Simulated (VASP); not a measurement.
The system is Y.

```
Y
1.0
     3.60775    0.00000    0.00000
    -1.80387    3.12440    0.00000
     0.00000    0.00000    5.84455
Y
2
Cartesian
  0.0000 2.0829 1.4611
  1.8039 1.0415 4.3834
```

```yaml
Program: VASP 6.6.1
Task: relaxation of cell and atoms
Functional: PBE
Potentials_or_basis: VASP PAW PBE potentials, release 64 (Y_sv)
Cutoff: 500 eV
k_mesh: 13 × 13 × 7
Occupations: fermi-dirac, width 0.05 eV
Spin: non-collinear spin, zero start, spin-orbit coupling
Starting_moments: "[[0.0, 0.0, 0.0], [0.0, 0.0, 0.0]] μB"
```

At the start: pressure -0.2 GPa; volume 32.94 Å³/atom.

Where does the relaxation end?

Over 6 steps the energy falls by 6.5 meV/atom and the volume is 32.80 Å³/atom (-0.4 %); space group P6_3/mmc (No. 194, to 0.1 Å) before and after; moment 0.00 μB per cell.

The path:
```csv
step,energy change (eV),largest force (eV/Å),pressure (GPa),volume (Å³)
1,0.0000,0.0000,-0.19,65.88
2,-0.0102,0.0000,0.06,65.49
3,-0.0126,0.0000,0.26,65.20
4,-0.0126,0.0000,0.27,65.18
5,-0.0129,0.0000,-0.09,65.74
6,-0.0130,0.0000,0.00,65.60
```

Final structure:
```xyz
2
Lattice="3.6525 0.0000 0.0000 -1.8263 3.1632 0.0000 0.0000 0.0000 5.6780" Properties=species:S:1:pos:R:3 pbc="T T T"
Y     0.0000    2.1088    1.4195
Y     1.8263    1.0544    4.2585
```

The PBE cell relaxation with spin-orbit coupling behind this (2 atoms in its input) took 13 min on 4 MPI ranks of Intel Xeon Platinum 8259CL (Skylake/Cascade Lake). Launch command: `mpirun -np 4 vasp_ncl > vasp.out`. The host was shared, so the time is rough.
